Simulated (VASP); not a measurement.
Crystal: In2GaAs3.

```
In Ga As
1.0
     3.47138    2.00420    3.87400
    -3.47138    2.00420    3.87400
     0.00000   -4.00840    3.87400
In Ga As
2 1 3
Direct
  0.70955 0.70955 0.70955
  0.29045 0.29045 0.29045
  0.00000 0.00000 0.00000
  0.50000 0.50000 0.00000
  0.00000 0.50000 0.50000
  0.50000 0.00000 0.50000
```

The cell was generated, and may not be a known phase.

* Program: VASP 6.6.1
* Task: relaxation of cell and atoms
* Functional: PBE
* Potentials or basis: VASP PAW PBE potentials, release 64 (In_d, Ga_d, As)
* Cutoff: 500 eV
* k mesh: 3 × 3 × 3
* Occupations: gaussian, width 0.1 eV
* Spin: no spin polarisation

At the start: pressure 42.2 GPa; volume 26.95 Å³/atom.

Question: How do energy, volume and symmetry change on relaxing?

Answer: Over 26 steps the energy falls by 1922.2 meV/atom and the volume is 33.56 Å³/atom (+24.5 %); space group R-3m (No. 166, to 0.1 Å) before and after.

Step by step:
```tsv
step	energy change (eV)	largest force (eV/Å)	pressure (GPa)	volume (Å³)
1	0.0000	6.8071	42.20	161.72
2	-7.6152	0.5615	-4.29	376.54
3	-10.4745	0.5981	-0.83	252.64
4	-10.4724	0.6524	-0.60	250.61
5	-10.5852	0.6549	-0.60	244.31
6	-10.9304	0.5024	-0.35	225.53
7	-10.3097	3.0081	5.20	188.47
8	-11.0191	0.3927	0.01	218.99
9	-11.0789	0.4908	1.46	203.68
10	-11.1064	0.0329	0.61	210.63
11	-11.1105	0.0664	0.77	209.04
12	-11.1168	0.6827	-0.41	215.38
13	-11.1356	0.3972	0.08	212.44
14	-11.1604	0.3590	-0.24	214.48
15	-11.2059	0.2317	-1.09	220.62
16	-11.2110	0.1784	-1.43	223.35
17	-11.2177	0.1695	-1.44	223.19
18	-11.2375	0.1467	-1.44	222.71
19	-11.2762	0.1091	-1.45	221.71
20	-11.3503	0.0648	-1.51	219.57
21	-11.4609	0.0316	-1.60	214.74
22	-11.5141	0.0432	-0.75	207.61
23	-11.5272	0.0519	-0.02	202.56
24	-11.5273	0.0527	0.03	202.22
25	-11.5305	0.0403	0.03	201.92
26	-11.5333	0.0153	0.03	201.34
```

Final structure:
```
In Ga As
1.0
     4.54179    2.62220    2.81768
    -4.54179    2.62220    2.81768
     0.00000   -5.24441    2.81768
In Ga As
2 1 3
Direct
  0.67935 0.67935 0.67935
  0.32065 0.32065 0.32065
  0.00000 0.00000 0.00000
  0.50000 0.50000 0.00000
  0.00000 0.50000 0.50000
  0.50000 0.00000 0.50000
```

Caveat: the k points lie up to 0.36 Å⁻¹ apart in the final cell; the volume moved by over 15 % at a fixed basis, so the end points are rough.

Timing: the PBE cell relaxation behind this (6 atoms in its input) took 27 min of wall time on one MPI rank of Intel Xeon 8259CL. Launch command: `mpirun -np 1 vasp_std > vasp.out`. The host was shared with other jobs, which can slow a run.
